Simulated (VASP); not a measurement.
# Ir (Im-3m) in VASP: single point with LDA

Aim: the single point of Ir with LDA.

All numbers are computed with VASP 6.6.1; they aren't measurements. Logs are shortened: lines on timing, memory, paths and dates and some standing lists are left out, and cuts for length are marked.

## Step 1: The cell of the first run

Symmetry: Im-3m, No. 229, cubic system. The conventional cell has a = 3.051 Å, b = 3.051 Å, c = 3.051 Å, α = 90.00°, β = 90.00°, γ = 90.00°. Ir (site symmetry m-3m) has 14 Ir at 2.64 to 3.05 Å within 3.5 Å.

This isn't the form of Ir at room conditions, which is fcc.

## Step 2: Single point, LDA

Contents of INCAR:

```
SYSTEM = Ir
ALGO = Normal
EDIFF = 1E-6
ENCUT = 500
GGA = CA
GGA_COMPAT = .False.
ISIF = 2
ISMEAR = 0
LASPH = .True.
LCHARG = .True.
LELF = .True.
LREAL = .False.
LVHAR = .True.
LWAVE = .False.
NBANDS = 10
NELM = 120
PREC = Accurate
SIGMA = 0.1
```

Contents of KPOINTS:

```
k-points
0
Gamma
  8 8 8
  0 0 0
```

Contents of POSCAR:

```
Ir
1.0
   -1.5254903019      1.5254903019      1.5254903019
    1.5254903019     -1.5254903019      1.5254903019
    1.5254903019      1.5254903019     -1.5254903019
Ir
1
Direct
    0.0000000000      0.0000000000      0.0000000000
```

Potentials or basis: VASP PAW LDA potentials, release 64 (Ir).

On the command line:

```sh
cat potpaw_LDA.64/Ir/POTCAR > POTCAR
mpirun -np 1 vasp_std > vasp.out
```

OUTCAR:

```text
SYSTEM = Ir
   EDIFF = 1E-6
   ENCUT = 500
   GGA = CA
   ISIF = 2
   ISMEAR = 0
   LASPH = .True.
   LREAL = .False.
   NELM = 120
   PREC = Accurate

 ion  position               nearest neighbor table
   1  0.000  0.000  0.000-

  LATTYP: Found a body centered cubic cell.
 ALAT       =     3.0509806038

  Lattice vectors:

 A1 = (  -1.5254903019,   1.5254903019,   1.5254903019)
 A2 = (   1.5254903019,  -1.5254903019,   1.5254903019)
 A3 = (   1.5254903019,   1.5254903019,  -1.5254903019)

Analysis of symmetry for initial positions (statically):
=====================================================================
 Subroutine PRICEL returns:
 Original cell was already a primitive cell.

 Routine SETGRP: Setting up the symmetry group for a
 body centered cubic supercell.

 Subroutine GETGRP returns: Found 48 space group operations
 (whereof 48 operations were pure point group operations)
 out of a pool of 48 trial point group operations.

The static configuration has the point symmetry O_h .

Analysis of symmetry for dynamics (positions and initial velocities):
=====================================================================
 Subroutine PRICEL returns:
 Original cell was already a primitive cell.

 Routine SETGRP: Setting up the symmetry group for a
 body centered cubic supercell.

 Subroutine GETGRP returns: Found 48 space group operations
 (whereof 48 operations were pure point group operations)
 out of a pool of 48 trial point group operations.

The dynamic configuration has the point symmetry O_h .

 Subroutine INISYM returns: Found 48 space group operations
 (whereof 48 operations are pure point group operations),
 and found     1 'primitive' translations

----------------------------------------------------------------------------------------

                                     Primitive cell

  volume of cell :      14.2000

  direct lattice vectors                    reciprocal lattice vectors
    -1.525490302  1.525490302  1.525490302     0.000000000  0.327763473  0.327763473
     1.525490302 -1.525490302  1.525490302     0.327763473  0.000000000  0.327763473
     1.525490302  1.525490302 -1.525490302     0.327763473  0.327763473  0.000000000

  length of vectors
     2.642226709  2.642226709  2.642226709     0.463527549  0.463527549  0.463527549

  position of ions in fractional coordinates (direct lattice)
     0.000000000  0.000000000  0.000000000

  ion indices of the primitive-cell ions
   primitive index   ion index
                 1           1

----------------------------------------------------------------------------------------

 KPOINTS: k-points

Automatic generation of k-mesh.
 Grid dimensions read from file:
 generate k-points for:    8    8    8

 Generating k-lattice:

  Cartesian coordinates                     Fractional coordinates (reciprocal lattice)
     0.000000000  0.040970434  0.040970434     0.125000000  0.000000000  0.000000000
     0.040970434  0.000000000  0.040970434     0.000000000  0.125000000  0.000000000
     0.040970434  0.040970434  0.000000000     0.000000000  0.000000000  0.125000000

  Length of vectors
     0.057940944  0.057940944  0.057940944

  Shift w.r.t. Gamma in fractional coordinates (k-lattice)
     0.000000000  0.000000000  0.000000000

 Subroutine IBZKPT returns following result:
 ===========================================

 Found     29 irreducible k-points:

 Following reciprocal coordinates:
            Coordinates               Weight
  0.000000  0.000000  0.000000      1.000000
  0.125000  0.000000  0.000000     12.000000
  0.250000  0.000000  0.000000     12.000000
  0.375000  0.000000  0.000000     12.000000
  0.500000  0.000000  0.000000      6.000000
  0.125000  0.125000  0.000000     24.000000
[... 16 lines left out ...]
 -0.250000  0.250000  0.250000      6.000000
 -0.375000  0.375000  0.250000     24.000000
 [... further k-points ...]
   k-points           NKPTS =     29   k-points in BZ     NKDIM =     29   number of bands    NBANDS=     10
   number of dos      NEDOS =    301   number of ions     NIONS =      1
   total plane-waves  NPLWV =   8000
   dimension x,y,z NGX =    20 NGY =   20 NGZ =   20
   dimension x,y,z NGXF=    40 NGYF=   40 NGZF=   40
   ions per type =               1
   NGX,Y,Z   is equivalent  to a cutoff of  12.58, 12.58, 12.58 a.u.
   NGXF,Y,Z  is equivalent  to a cutoff of  25.17, 25.17, 25.17 a.u.
 SYSTEM =  Ir
   PREC   = accura    normal or accurate (medium, high low for compatibility)
   ISTART =      0    job   : 0-new  1-cont  2-samecut
   ICHARG =      2    charge: 1-file 2-atom 10-const
   ISPIN  =      1    spin polarized calculation?
   LNONCOLLINEAR =      F non collinear calculations
   LSORBIT =      F    spin-orbit coupling
   LASPH  =      T    aspherical Exc in radial PAW
   ENCUT  =  500.0 eV  36.75 Ry    6.06 a.u.   4.82  4.82  4.82*2*pi/ulx,y,z
   NELM   =    120;   NELMIN=  2; NELMDL= -5     # of ELM steps
   EDIFF  = 0.1E-05   stopping-criterion for ELM
   LREAL  =      F    real-space projection
   EDIFFG = 0.1E-04   stopping-criterion for IOM
   NSW    =      0    number of steps for IOM
   IBRION =     -1    ionic relax: 0-MD 1-quasi-New 2-CG
   NFREE  =      0    steps in history (QN), initial steepest desc. (CG)
   ISIF   =      2    stress and relaxation
   ISYM   =      2    0-nonsym 1-usesym 2-fastsym
   POTIM  = 0.5000    time-step for ionic-motion
   TEBEG  =    0.0;   TEEND  =   0.0 temperature during run
   PSTRESS=    0.0 pullay stress
   NELECT =       9.0000    total number of electrons
   NUPDOWN=      -1.0000    fix difference up-down
   EMIN   =  10.00;   EMAX   =-10.00  energy-range for DOS
   EFERMI =   0.00;   METHOD = LEGACY
   ISMEAR =     0;   SIGMA  =   0.10  broadening in eV -4-tet -1-fermi 0-gaus
   EFERMI_NEDOS =   21; number of points for ismear=-14 and -15
   IALGO  =     38    algorithm
   IMIX   =      4    mixing-type and parameters
     AMIX     =   0.40;   BMIX     =  1.00
     AMIX_MAG =   1.60;   BMIX_MAG =  1.00
  volume/ion in A,a.u.               =      14.20        95.83
  Fermi-wavevector in a.u.,A,eV,Ry     =   1.406240  2.657409 26.905683  1.977512
  Thomas-Fermi vector in A             =   2.528621
   LORBIT       =      0    0 simple, 1 ext, 2 COOP (PROOUT), +10 PAW based schemes
   GGA     = CA    functional components
   LHFCALC =     F    Hartree Fock is set to
   AEXX    =    0.0000 exact exchange contribution
   IVDW    =     0    specifies the selected vdW correction
   LEPSILON=     F    determine dielectric tensor
   LRPA    =     F    only Hartree local field effects (RPA)
 non-spin polarized calculation
 Gauss-broadening in eV      SIGMA  =   0.10
  energy-cutoff  :      500.00
  volume of cell :       14.20
 maximum number of plane-waves:       372
   NGX =  9   NGY =  9   NGZ =  9

 number of electron       8.9999999 magnetization

 Free energy of the ion-electron system (eV)
  ---------------------------------------------------
  ext. energy  EPLUGINS =         0.00000000
  ---------------------------------------------------
  free energy    TOTEN  =        -9.62808303 eV

  energy without entropy =       -9.61362339  energy(sigma->0) =       -9.62085321

 E-fermi :   9.9939     XC(G=0): -14.1047

 val. band max:        9.9820097129   @ k =  -0.3750  -0.3750   0.1250
 cond. band min:      10.0220288149   @ k =   0.2500   0.2500   0.1250
 fundamental gap:      0.0400191020
 Fermi energy:         9.9938512094

 k-point     1 :       0.0000    0.0000    0.0000
  band No.  band energies     occupation
      1      -0.8194      2.00000
      2       6.2486      2.00000
      3       6.2486      2.00000
      4       6.2486      2.00000
      5       9.4434      2.00000
      6       9.4434      2.00000
      7      26.9478      0.00000
      8      26.9478      0.00000
      9      26.9478      0.00000
     10      38.2566      0.00000

 k-point     2 :       0.1250    0.0000    0.0000
  band No.  band energies     occupation
      1      -0.1081      2.00000
      2       5.9247      2.00000
      3       6.2088      2.00000
      4       6.8967      2.00000
      5       9.0609      2.00000
      6       9.4705      2.00000
      7      27.2661      0.00000
      8      27.7554      0.00000
      9      28.0797      0.00000
     10      34.5367      0.00000

 k-point     3 :       0.2500    0.0000    0.0000
  band No.  band energies     occupation
      1       1.5317      2.00000
      2       5.2179      2.00000
      3       6.1678      2.00000
      4       8.6940      2.00000
      5       8.8809      2.00000
      6       9.6008      2.00000
      7      26.0302      0.00000
      8      26.2676      0.00000
      9      31.0844      0.00000
     10      34.0699      0.00000

 k-point     4 :       0.3750    0.0000    0.0000
  band No.  band energies     occupation
      1       2.3125      2.00000
      2       4.5936      2.00000
      3       7.7410      2.00000
      4       9.3050      2.00000
      5       9.8365      1.97390
      6      11.0463      0.00000
      7      21.1427      0.00000
      8      24.0371      0.00000
      9      29.3133      0.00000
     10      34.8911      0.00000
[... 222 lines left out ...]
 k-point    22 :       0.2500    0.2500    0.2500
  band No.  band energies     occupation
      1       5.1377      2.00000
      2       5.1377      2.00000
      3       5.1377      2.00000
      4      10.0774      0.23760
      5      10.0774      0.23760
      6      15.6243      0.00000
      7      20.7253      0.00000
      8      20.7253      0.00000
      9      20.7253      0.00000
     10      38.8350      0.00000

 k-point    23 :      -0.2500    0.2500    0.2500
  band No.  band energies     occupation
      1       3.5014      2.00000
      2       5.4715      2.00000
      3       7.1136      2.00000
      4       7.1136      2.00000
      5       8.5574      2.00000
      6      10.7270      0.00000
      7      25.3298      0.00000
      8      28.4353      0.00000
      9      28.4353      0.00000
     10      29.3651      0.00000

 k-point    24 :      -0.3750    0.3750    0.2500
  band No.  band energies     occupation
      1       3.9577      2.00000
      2       4.6013      2.00000
      3       7.1205      2.00000
      4       7.9426      2.00000
      5      10.5620      0.00000
      6      12.3650      0.00000
      7      22.3272      0.00000
      8      25.1487      0.00000
      9      27.2017      0.00000
     10      30.5050      0.00000

 [... further k-points ...]

------------------------ aborting loop because EDIFF is reached ----------------------------------------

  FORCE on cell =-STRESS in cart. coord.  units (eV):
  Direction    XX          YY          ZZ          XY          YZ          ZX
  --------------------------------------------------------------------------------------
  -------------------------------------------------------------------------------------
  Total        0.5021871      0.5021871      0.5021871     -0.0000000     -0.0000000      0.0000000
  in kB       56.6614636     56.6614636     56.6614636     -0.0000000     -0.0000000      0.0000000
  external PRESSURE =      56.6614636 kB  Pullay stress =       0.0000000 kB

 VOLUME and BASIS-vectors are now :
 -----------------------------------------------------------------------------
  energy-cutoff  :      500.00
  volume of cell :       14.20
      direct lattice vectors                 reciprocal lattice vectors
    -1.525490302  1.525490302  1.525490302     0.000000000  0.327763473  0.327763473
     1.525490302 -1.525490302  1.525490302     0.327763473  0.000000000  0.327763473
     1.525490302  1.525490302 -1.525490302     0.327763473  0.327763473  0.000000000

 POSITION                                       TOTAL-FORCE (eV/Angst)
 -----------------------------------------------------------------------------------
      0.00000      0.00000      0.00000         0.000000     -0.000000      0.000000
 -----------------------------------------------------------------------------------
    total drift:                                0.000000      0.000000      0.000000

  FREE ENERGIE OF THE ION-ELECTRON SYSTEM (eV)
  ---------------------------------------------------
  free  energy   TOTEN  =        -9.6280830292 eV

  energy  without entropy=       -9.6136233865  energy(sigma->0) =       -9.62085321
```

Wall time 3.5 s (1 thread of Intel Xeon (Emerald Rapids), shared host); peak memory 0.12 GiB.

Results:

```yaml
Free_energy: -9.6281 eV
Pressure: 5.7 GPa
Band_gap_on_the_k_mesh: zero (an odd number of electrons rules out a gap without spin polarisation)
```

Caveat: the k points lie up to 0.36 Å⁻¹ apart, too coarse for converged energies and pressures of a metal; spin-orbit coupling is left out, which moves the levels of the heavy elements.

The gap in the log of VASP goes by the Fermi energy; the results here count the filled bands.